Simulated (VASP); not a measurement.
Here is a VASP 6.6.1 calculation.

File INCAR:

```
PREC     = Accurate       # precision mode
ENCUT    = 500            # plane-wave cutoff, eV
EDIFF    = 1E-6           # SCF threshold, eV
ISMEAR   = 0              # smearing method
SIGMA    = 0.01           # smearing width, eV
LREAL    = F              # projectors in reciprocal space
LASPH    = T              # aspherical terms in the spheres
NELM     = 120            # most SCF steps
ALGO     = Normal         # electronic algorithm
ISIF     = 2              # what is computed and relaxed
LWAVE    = F              # write WAVECAR
LCHARG   = F              # write CHGCAR
GGA      = PE             # functional
NBANDS   = 19             # bands
GGA_COMPAT= F
```

Contents of KPOINTS:

```
Automatic mesh
0
Gamma
  4 4 4
```

POSCAR

```
ZrS2
1.0
    1.7823799373      1.0290575366      6.1727897384
   -1.7823799373      1.0290575366      6.1727897384
    0.0000000000     -2.0581150732      6.1727897384
Zr S
1 2
Direct
   -0.0001166497     -0.0001166497     -0.0001166497
    0.4178923889      0.4178923889      0.4178923889
    0.2488909275      0.2488909275      0.2488909275
```

Potentials or basis: VASP PAW PBE potentials, release 64 (Zr_sv, S).

Command:

```sh
$ cat potpaw_PBE.64/Zr_sv/POTCAR potpaw_PBE.64/S/POTCAR > POTCAR
$ mpirun -np 1 vasp_std > vasp.out
```

Q: What does it give for the largest force?

A: 0.008 eV/Å.

Q: Estimate the band gap on the k mesh.

A: 0.28 eV, indirect (least direct gap 1.11 eV).

Q: Estimate the pressure.

A: 1.3 GPa.

Forces on the atoms (eV/Å):
```
Zr   0.000  0.000  0.001
S    0.000  0.000  0.007
S    0.000  0.000 -0.008
```

Caveat: the k points lie up to 0.52 Å⁻¹ apart. A k mesh can miss the band edges.

Cost: the PBE single point behind this (3 atoms in its input) took 83 s of wall time on one MPI rank of Intel Xeon 8259CL. The host was shared with other jobs, which can slow a run.
